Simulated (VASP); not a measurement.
# Rb2ZrH4 (P-4m2) in VASP: further runs

Runs on Rb2ZrH4. Level: PBE. Tasks: relaxation of cell and atoms, single point.

Everything below comes from runs of VASP 6.6.1. Logs are shortened: lines on timing, memory, paths and dates and some standing lists are left out, and cuts for length are marked.

## 1. The cell of the first run

The structure is tetragonal, space group P-4m2 (No. 115). Conventional cell: a = 4.361 Å, b = 4.361 Å, c = 7.613 Å, α = 90.00°, β = 90.00°, γ = 90.00°. Rb (site symmetry 2mm) has 6 H at 2.42 to 3.10 Å within 3.2 Å. Within 2.0 Å of Zr (site symmetry -4m2) lie 2 H at 1.49 Å. Within 3.0 Å of H (site symmetry 2mm) lie 2 H at 2.30 Å and 2 Zr at 2.31 Å and 2 Rb at 2.42 Å. H (site symmetry 2mm) has 1 Zr at 1.49 Å within 2.0 Å.

The cell was generated, and may not be a known phase.

## 2. Relaxation of cell and atoms, PBE

Input file INCAR:

```
PREC = Accurate ; ENCUT = 500
EDIFF = 1E-7 ; ISMEAR = 0
SIGMA = 0.15 ; LREAL = F
LASPH = T ; NELM = 120
ALGO = Normal ; ISIF = 3
LWAVE = F ; LCHARG = F
GGA = PE ; IBRION = 2
NSW = 36 ; EDIFFG = -0.08
GGA_COMPAT = F ; NELMIN = 4
```

Input file KPOINTS:

```
Automatic mesh
0
Gamma
  3 3 2
```

Input file POSCAR:

```
Rb2ZrH4
1.0
    4.3609972700      0.0000000000      0.0000000000
    0.0000000000      4.3609972700      0.0000000000
    0.0000000000      0.0000000000      7.6131870800
Rb Zr H
2 1 4
Direct
    0.0000000000      0.0000000000      0.7370377800
    0.0000000000      0.0000000000      0.2629622200
    0.5000000000      0.5000000000      0.5000000000
    0.0000000000      0.5000000000      0.4009735700
    0.5000000000      0.0000000000      0.5990264300
    0.5000000000      0.5000000000      0.3040740700
    0.5000000000      0.5000000000      0.6959259300
```

Potentials or basis: VASP PAW PBE potentials, release 64 (Rb_sv, Zr_sv, H).

The run is started by

```bash
> cat potpaw_PBE.64/Rb_sv/POTCAR potpaw_PBE.64/Zr_sv/POTCAR potpaw_PBE.64/H/POTCAR > POTCAR
> mpirun -np 1 vasp_std > vasp.out
```

OUTCAR:

```text
PREC = Accurate
   ENCUT = 500
   EDIFF = 1E-7
   ISMEAR = 0
   LREAL = F
   LASPH = T
   NELM = 120
   ISIF = 3
   GGA = PE
   IBRION = 2
   NSW = 36
   EDIFFG = -0.08
   NELMIN = 4

 ion  position               nearest neighbor table
   1  0.000  0.000  0.737-   5 2.42   5 2.42   7 3.10   7 3.10   7 3.10   7 3.10   3 3.57   3 3.57
                             3 3.57   3 3.57   2 3.61   2 4.00   2 5.66   2 5.66   2 5.66   2 5.66
   2  0.000  0.000  0.263-   4 2.42   4 2.42   6 3.10   6 3.10   6 3.10   6 3.10   3 3.57   3 3.57
                             3 3.57   3 3.57   1 3.61   1 4.00   1 5.66   1 5.66   1 5.66   1 5.66
   3  0.500  0.500  0.500-   6 1.49   7 1.49   4 2.31   5 2.31   5 2.31   4 2.31   1 3.57   2 3.57
                             1 3.57   1 3.57   2 3.57   2 3.57   1 3.57   2 3.57
   4  0.000  0.500  0.401-   3 2.31   3 2.31   2 2.42   2 2.42
   5  0.500  0.000  0.599-   3 2.31   3 2.31   1 2.42   1 2.42
   6  0.500  0.500  0.304-   3 1.49   2 3.10   2 3.10   2 3.10   2 3.10
   7  0.500  0.500  0.696-   3 1.49   1 3.10   1 3.10   1 3.10   1 3.10

  LATTYP: Found a simple tetragonal cell.
 ALAT       =     4.3609972700
 C/A-ratio  =     1.7457445187

  Lattice vectors:

 A1 = (   4.3609972700,   0.0000000000,   0.0000000000)
 A2 = (   0.0000000000,   4.3609972700,   0.0000000000)
 A3 = (   0.0000000000,   0.0000000000,   7.6131870800)

Analysis of symmetry for initial positions (statically):
=====================================================================
 Subroutine PRICEL returns:
 Original cell was already a primitive cell.

 Routine SETGRP: Setting up the symmetry group for a
 simple tetragonal supercell.

 Subroutine GETGRP returns: Found  8 space group operations
 (whereof  8 operations were pure point group operations)
 out of a pool of 16 trial point group operations.

The static configuration has the point symmetry D_2d.

Analysis of symmetry for dynamics (positions and initial velocities):
=====================================================================
 Subroutine PRICEL returns:
 Original cell was already a primitive cell.

 Routine SETGRP: Setting up the symmetry group for a
 simple tetragonal supercell.

 Subroutine GETGRP returns: Found  8 space group operations
 (whereof  8 operations were pure point group operations)
 out of a pool of 16 trial point group operations.

The dynamic configuration has the point symmetry D_2d.

 Subroutine INISYM returns: Found  8 space group operations
 (whereof  8 operations are pure point group operations),
 and found     1 'primitive' translations

----------------------------------------------------------------------------------------

                                     Primitive cell

  volume of cell :     144.7899

  direct lattice vectors                    reciprocal lattice vectors
     4.360997270  0.000000000  0.000000000     0.229305349  0.000000000  0.000000000
     0.000000000  4.360997270  0.000000000     0.000000000  0.229305349  0.000000000
     0.000000000  0.000000000  7.613187080     0.000000000  0.000000000  0.131351035

  length of vectors
     4.360997270  4.360997270  7.613187080     0.229305349  0.229305349  0.131351035

  position of ions in fractional coordinates (direct lattice)
     0.000000000  0.000000000  0.737037780
     0.000000000  0.000000000  0.262962220
     0.500000000  0.500000000  0.500000000
     0.000000000  0.500000000  0.400973570
     0.500000000  0.000000000  0.599026430
     0.500000000  0.500000000  0.304074070
     0.500000000  0.500000000  0.695925930

  ion indices of the primitive-cell ions
   primitive index   ion index
                 1           1
                 2           2
                 3           3
                 4           4
                 5           5
                 6           6
                 7           7

----------------------------------------------------------------------------------------

 KPOINTS: Automatic mesh

Automatic generation of k-mesh.
 Grid dimensions read from file:
 generate k-points for:    3    3    2

 Generating k-lattice:

  Cartesian coordinates                     Fractional coordinates (reciprocal lattice)
     0.076435116  0.000000000  0.000000000     0.333333333  0.000000000  0.000000000
     0.000000000  0.076435116  0.000000000     0.000000000  0.333333333  0.000000000
     0.000000000  0.000000000  0.065675517     0.000000000  0.000000000  0.500000000

  Length of vectors
     0.076435116  0.076435116  0.065675517

  Shift w.r.t. Gamma in fractional coordinates (k-lattice)
     0.000000000  0.000000000  0.000000000

 Subroutine IBZKPT returns following result:
 ===========================================

 Found      6 irreducible k-points:

 Following reciprocal coordinates:
            Coordinates               Weight
  0.000000  0.000000  0.000000      1.000000
  0.333333  0.000000  0.000000      4.000000
  0.333333  0.333333  0.000000      4.000000
  0.000000  0.000000  0.500000      1.000000
  0.333333  0.000000  0.500000      4.000000
  0.333333  0.333333  0.500000      4.000000
   k-points           NKPTS =      6   k-points in BZ     NKDIM =      6   number of bands    NBANDS=     21
   number of dos      NEDOS =    301   number of ions     NIONS =      7
   total plane-waves  NPLWV =  57344
   dimension x,y,z NGX =    32 NGY =   32 NGZ =   56
   dimension x,y,z NGXF=    64 NGYF=   64 NGZF=  112
   ions per type =               2   1   4
   NGX,Y,Z   is equivalent  to a cutoff of  12.20, 12.20, 12.23 a.u.
   NGXF,Y,Z  is equivalent  to a cutoff of  24.40, 24.40, 24.46 a.u.
 SYSTEM =  unknown system
   PREC   = accura    normal or accurate (medium, high low for compatibility)
   ISTART =      0    job   : 0-new  1-cont  2-samecut
   ICHARG =      2    charge: 1-file 2-atom 10-const
   ISPIN  =      1    spin polarized calculation?
   LNONCOLLINEAR =      F non collinear calculations
   LSORBIT =      F    spin-orbit coupling
   LASPH  =      T    aspherical Exc in radial PAW
   ENCUT  =  500.0 eV  36.75 Ry    6.06 a.u.   7.95  7.95 13.88*2*pi/ulx,y,z
   NELM   =    120;   NELMIN=  4; NELMDL= -5     # of ELM steps
   EDIFF  = 0.1E-06   stopping-criterion for ELM
   LREAL  =      F    real-space projection
   EDIFFG = -.8E-01   stopping-criterion for IOM
   NSW    =     36    number of steps for IOM
   IBRION =      2    ionic relax: 0-MD 1-quasi-New 2-CG
   NFREE  =      1    steps in history (QN), initial steepest desc. (CG)
   ISIF   =      3    stress and relaxation
   ISYM   =      2    0-nonsym 1-usesym 2-fastsym
   POTIM  = 0.5000    time-step for ionic-motion
   TEBEG  =    0.0;   TEEND  =   0.0 temperature during run
   PSTRESS=    0.0 pullay stress
   NELECT =      34.0000    total number of electrons
   NUPDOWN=      -1.0000    fix difference up-down
   EMIN   =  10.00;   EMAX   =-10.00  energy-range for DOS
   EFERMI =   0.00;   METHOD = LEGACY
   ISMEAR =     0;   SIGMA  =   0.15  broadening in eV -4-tet -1-fermi 0-gaus
   EFERMI_NEDOS =   21; number of points for ismear=-14 and -15
   IALGO  =     38    algorithm
   IMIX   =      4    mixing-type and parameters
     AMIX     =   0.40;   BMIX     =  1.00
     AMIX_MAG =   1.60;   BMIX_MAG =  1.00
  volume/ion in A,a.u.               =      20.68       139.58
  Fermi-wavevector in a.u.,A,eV,Ry     =   1.010001  1.908625 13.879328  1.020102
  Thomas-Fermi vector in A             =   2.142964
   LORBIT       =      0    0 simple, 1 ext, 2 COOP (PROOUT), +10 PAW based schemes
   GGA     = PE    functional components
   LHFCALC =     F    Hartree Fock is set to
   AEXX    =    0.0000 exact exchange contribution
   IVDW    =     0    specifies the selected vdW correction
   LEPSILON=     F    determine dielectric tensor
   LRPA    =     F    only Hartree local field effects (RPA)
 conjugate gradient relaxation of ions
 non-spin polarized calculation
 Gauss-broadening in eV      SIGMA  =   0.15
  energy-cutoff  :      500.00
  volume of cell :      144.79
 maximum number of plane-waves:      3687
 NGX is ok and might be reduce to    32

--------------------------------------- Ionic step        1  -------------------------------------------

 number of electron      33.9999992 magnetization

 Free energy of the ion-electron system (eV)
  ---------------------------------------------------
  ext. energy  EPLUGINS =         0.00000000
  ---------------------------------------------------
  free energy    TOTEN  =       -19.01285210 eV

  energy without entropy =      -18.93718862  energy(sigma->0) =      -18.97502036

------------------------ aborting loop because EDIFF is reached ----------------------------------------

  FORCE on cell =-STRESS in cart. coord.  units (eV):
  Direction    XX          YY          ZZ          XY          YZ          ZX
  --------------------------------------------------------------------------------------
  -------------------------------------------------------------------------------------
  Total        0.2616797      0.2616797     31.3932967      0.0000000      0.0000000     -0.0000000
  in kB        2.8956258      2.8956258    347.3836513      0.0000000      0.0000000     -0.0000000
  external PRESSURE =     117.7249676 kB  Pullay stress =       0.0000000 kB
[... 104 lines left out ...]
  FREE ENERGIE OF THE ION-ELECTRON SYSTEM (eV)
  ---------------------------------------------------
  free  energy   TOTEN  =       -23.2750318439 eV

  energy  without entropy=      -23.2284583862  energy(sigma->0) =      -23.25174512

[... ionic steps 4 to 20 ...]

--------------------------------------- Ionic step       21  -------------------------------------------

 number of electron      34.0000002 magnetization

------------------------ aborting loop because EDIFF is reached ----------------------------------------

  FORCE on cell =-STRESS in cart. coord.  units (eV):
  Direction    XX          YY          ZZ          XY          YZ          ZX
  --------------------------------------------------------------------------------------
  -------------------------------------------------------------------------------------
  Total       -0.4352185     -0.4352185      0.3566992      0.0000000      0.0000000      0.0000000
  in kB       -4.5380407     -4.5380407      3.7193166      0.0000000      0.0000000      0.0000000
  external PRESSURE =      -1.7855882 kB  Pullay stress =       0.0000000 kB
[... 67 lines left out ...]
  energy  without entropy=      -24.5271903524  energy(sigma->0) =      -24.53063994

--------------------------------------- Ionic step       23  -------------------------------------------

 number of electron      33.9999997 magnetization

 Free energy of the ion-electron system (eV)
  ---------------------------------------------------
  ext. energy  EPLUGINS =         0.00000000
  ---------------------------------------------------
  free energy    TOTEN  =       -24.53702408 eV

  energy without entropy =      -24.53123444  energy(sigma->0) =      -24.53412926

 E-fermi :   1.9700     XC(G=0):  -7.5513

 val. band max:        1.7549936875   @ k =   0.3333   0.0000   0.0000
 cond. band min:       2.1854476628   @ k =   0.3333   0.0000   0.0000
 fundamental gap:      0.4304539753
 Fermi energy:         1.9699750153

 k-point     1 :       0.0000    0.0000    0.0000
  band No.  band energies     occupation
      1     -47.4575      2.00000
      2     -26.0935      2.00000
      3     -26.0915      2.00000
      4     -25.4628      2.00000
      5     -25.4275      2.00000
      6     -25.4275      2.00000
[... 167 lines left out ...]
  FREE ENERGIE OF THE ION-ELECTRON SYSTEM (eV)
  ---------------------------------------------------
  free  energy   TOTEN  =       -24.5370240822 eV

  energy  without entropy=      -24.5312344435  energy(sigma->0) =      -24.53412926

 reached required accuracy - stopping structural energy minimisation
```

Wall time 7.7 min (1 thread of Intel Xeon 8481C, shared host); peak memory 0.25 GiB.

What came out:

- Free energy: -24.5370 eV
- Relaxed volume: 21.74 Å³/atom
- Relaxed cell: a = 3.773 Å, b = 3.773 Å, c = 10.686 Å, α = 90.00°, β = 90.00°, γ = 90.00°
- Space group after relaxing (to 0.1 Å): P-4m2 (No. 115)
- Energy gained by relaxing: 789.2 meV/atom
- Ionic steps: 23
- Pressure after relaxing: -0.1 GPa
- Largest force after relaxing: 0.044 eV/Å
- Band gap on the k mesh: 0.43 eV

Forces on the atoms (eV/Å):
```
Rb   0.000  0.000 -0.044
Rb   0.000  0.000  0.044
Zr   0.000  0.000  0.000
H    0.000  0.000  0.026
H    0.000  0.000 -0.026
H    0.000  0.000 -0.043
H    0.000  0.000  0.043
```

Step by step:
```tsv
step	energy change (eV)	largest force (eV/Å)	pressure (GPa)	volume (Å³)
1	0.0000	9.1045	11.77	144.79
2	-4.0243	1.1658	-3.58	176.75
3	-4.2622	1.2092	-1.75	167.02
4	-4.5463	1.0695	-1.45	161.78
5	-5.1447	0.5607	0.21	146.36
6	-4.1246	0.8867	10.82	117.07
7	-5.2360	0.4848	1.34	140.31
8	-5.2376	0.4761	1.66	138.91
9	-5.3278	0.3305	0.25	144.34
10	-5.3446	0.3552	-0.55	148.14
11	-5.3696	0.1655	-0.11	146.92
12	-5.3732	0.0679	0.14	146.27
13	-5.3888	0.1024	0.20	146.51
14	-5.4256	0.2032	0.47	147.01
15	-5.4179	0.4129	1.12	147.18
16	-5.4415	0.2875	0.75	147.22
17	-5.4572	0.2652	0.39	149.12
18	-5.4719	0.2104	-0.29	152.94
19	-5.4857	0.1943	-0.27	153.10
20	-5.5073	0.1660	-0.19	153.57
21	-5.5077	0.2062	-0.18	153.66
22	-5.5212	0.1083	-0.12	152.78
23	-5.5242	0.0437	-0.06	152.16
```

Final structure:
```
Rb Zr H
1.0
     3.77345    0.00000    0.00000
     0.00000    3.77345    0.00000
     0.00000    0.00000   10.68635
Rb Zr H
2 1 4
Cartesian
  0.0000 0.0000 8.2631
  0.0000 0.0000 2.4233
  1.8867 1.8867 5.3432
  0.0000 1.8867 4.6347
  1.8867 0.0000 6.0517
  1.8867 1.8867 3.3083
  1.8867 1.8867 7.3780
```

Levels at points of the mesh, in eV from the valence-band top:
```csv
k point,band 13,band 14,band 15,band 16,band 17,band 18,band 19,band 20,band 21
"(0.00, 0.00, 0.00)",-6.09,-4.65,-3.67,-3.07,-0.43,1.58,1.58,2.55,2.91
"(0.00, 0.00, 0.50)",-6.07,-4.67,-3.65,-3.15,-0.17,1.58,1.58,1.95,2.55
```

Caveat: the k points lie up to 0.56 Å⁻¹ apart in the final cell; a cell axis changed by over 15 % at a fixed basis, so the end point is rough; the relaxation stopped at a loose force limit of 0.08 eV/Å, so its end isn't a converged minimum. A k mesh can miss the band edges.

## 3. Single point, PBE

This run uses another cell than the first one, of 22.81 Å³/atom.

Input file INCAR:

```
  ALGO = Normal
  EDIFF = 1E-6
  ENCUT = 500
  GGA = PE
  GGA_COMPAT = F
  ISIF = 2
  ISMEAR = 0
  LASPH = T
  LCHARG = F
  LREAL = F
  LWAVE = F
  NBANDS = 26
  NELM = 120
  PREC = Accurate
  SIGMA = 0.2
```

Input file KPOINTS:

```
k-points
0
Gamma
  6 6 2
```

Input file POSCAR:

```
Rb2ZrH4
1.0
    3.7789532456      0.0000000000      0.0000000000
    0.0000000000      3.7789532456      0.0000000000
    0.0000000000      0.0000000000     11.1809184355
Rb Zr H
2 1 4
Direct
    1.0000000000      0.0000000000      0.7678968977
    0.0000000000      0.0000000000      0.2321031023
    0.5000000000      0.5000000000      0.5000000000
    1.0000000000      0.5000000000      0.4406105252
    0.5000000000      0.0000000000      0.5593894748
    0.5000000000      0.5000000000      0.3175085951
    0.5000000000      0.5000000000      0.6824914049
```

Potentials or basis: VASP PAW PBE potentials, release 64 (Rb_sv, Zr_sv, H).

The run is started by

```bash
> cat potpaw_PBE.64/Rb_sv/POTCAR potpaw_PBE.64/Zr_sv/POTCAR potpaw_PBE.64/H/POTCAR > POTCAR
> mpirun -np 1 vasp_std > vasp.out
```

It took 80 s on 1 thread of Intel Xeon 8481C, shared host; peak memory 0.28 GiB.

It converged, with:

```
Free energy            : -24.6327 eV
Pressure               : 0.0 GPa
Largest force          : 0.018 eV/Å
Band gap on the k mesh : 0.22 eV (least direct gap 0.55 eV)
```

Forces in eV/Å, atoms in the order of the input:
```
Rb   0.000  0.000 -0.014
Rb   0.000  0.000  0.014
Zr   0.000  0.000  0.000
H    0.000  0.000  0.018
H    0.000  0.000 -0.018
H    0.000  0.000 -0.018
H    0.000  0.000  0.018
```

Levels at points of the mesh, in eV from the valence-band top:
```csv
k point,band 14,band 15,band 16,band 17,band 18,band 19,band 20,band 21
"(0.00, 0.00, 0.00)",-4.98,-3.97,-3.39,-0.55,1.29,1.29,2.16,2.21
"(0.50, 0.00, 0.00)",-3.98,-3.55,-2.55,-0.36,1.09,1.25,1.46,1.69
"(0.50, 0.50, 0.00)",-3.60,-3.60,-2.95,-1.03,0.56,0.56,2.29,2.46
"(0.00, 0.00, 0.50)",-4.99,-3.95,-3.44,-0.33,1.29,1.29,1.50,2.21
"(0.50, 0.00, 0.50)",-3.98,-3.55,-2.55,-0.37,1.09,1.21,1.46,1.79
"(0.50, 0.50, 0.50)",-3.60,-3.60,-2.96,-1.03,0.56,0.56,2.46,2.57
```

A k mesh can miss the band edges.
